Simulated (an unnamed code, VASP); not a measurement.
## SnO in VASP and in the unnamed code

POSCAR

```
SnO
1.0
    3.3031148357      0.0000000000      0.0000000000
    0.0000000000      5.7577048997      0.0000000000
    0.0000000000      0.0000000000      4.0008071511
Sn O
2 2
Direct
    0.0000000000      0.2294420330      0.5172649307
    0.5000000000      0.7705579670      0.0172649307
    0.0000000000      0.8935339453      0.7327360693
    0.5000000000      0.1064660547      0.2327360693
```

The input INCAR.step1:

```
ALGO = Normal
EDIFF = 1E-4
ENCUT = 520
GGA = PE
ISMEAR = 0
LASPH = True
LCHARG = False
LREAL = False
LWAVE = True
NBANDS = 28
NELM = 60
PREC = Accurate
SIGMA = 0.01
```

Contents of INCAR.step2:

```
ALGO = Normal
EDIFF = 1E-7
ENCUT = 520
ISIF = 2
ISMEAR = 0
ISTART = 1
LASPH = True
LCHARG = False
LMIXTAU = True
LREAL = False
LWAVE = False
METAGGA = R2SCAN
NBANDS = 28
NELM = 60
PREC = Accurate
SIGMA = 0.01
```

Contents of KPOINTS:

```
k-points
0
Gamma
  8 4 6
```

Input for the unnamed code:

```yaml
crystal:
  lattice:
    - [3.3031148357, 0.0, 0.0]
    - [0.0, 5.7577048997, 0.0]
    - [0.0, 0.0, 4.0008071511]
  atoms:
    - { symbol: Sn, position: [0.0, 0.229442033, 0.5172649307] }
    - { symbol: Sn, position: [0.5, 0.770557967, 0.0172649307] }
    - { symbol: O, position: [0.0, 0.8935339453, 0.7327360693] }
    - { symbol: O, position: [0.5, 0.1064660547, 0.2327360693] }
kpoints:
  mp_grid: { grid: [8, 4, 6] }
  band_path:
    path:
      - [0.0, 0.0, 0.0]
      - [0.5, 0.0, 0.0]
      - [0.5, 0.5, 0.0]
      - [0.0, 0.5, 0.0]
      - [0.0, 0.0, 0.5]
      - [0.5, 0.0, 0.5]
      - [0.5, 0.5, 0.5]
      - [0.0, 0.5, 0.5]
      - [0.398438, -0.5, 0.0]
    npoints: 1
hamiltonian:
  xc: r2scan
scf:
  occupations: { method: fixed }
  n_extra_bands: 5
output:
  forces: true
  stress: true
  eigenvalues: true
```

Alike in both runs: task single point; functional r2SCAN; k mesh 8 × 4 × 6; no spin polarisation.

|  | VASP | unnamed code |
| --- | --- | --- |
| version | VASP 6.6.1 | unnamed code |
| potentials or method | VASP PAW PBE potentials, release 64 (Sn_d, O) | plane waves, PAW |
| plane-wave cutoff (eV) | 520 | 500 |
| occupations | gaussian, width 0.01 eV | fixed |
| valence electrons in the cell | 40 | 40 |

```tsv
	VASP	unnamed code	unnamed code less VASP
gap on the k mesh at the Fermi level (eV)	1.72	1.74	+0.014
pressure (GPa)	1.5	1.0	-0.50
traceless stress, the component that is largest in VASP (GPa)	0.08	-0.01	-0.092
rms of the force components (eV/Å)	0.053	0.008	-0.0451
```

VASP's potentials were made for PBE, not for r2SCAN. Atom by atom the forces differ by 0.061 eV/Å (rms over components).

How long it took:

- unnamed code: 15 s of wall time on 2 threads of an Arm Neoverse V2, started by `dft run input.yaml --threads 2 --pin off --max-ram 2211MiB --backend cpu --events-out ev --progress --plain --runs-dir out`.

Each run was timed once on a host shared with other jobs, which can slow it. A run may also have computed things that aren't shown. The unnamed code was a development build. These times show the scale of the cost.
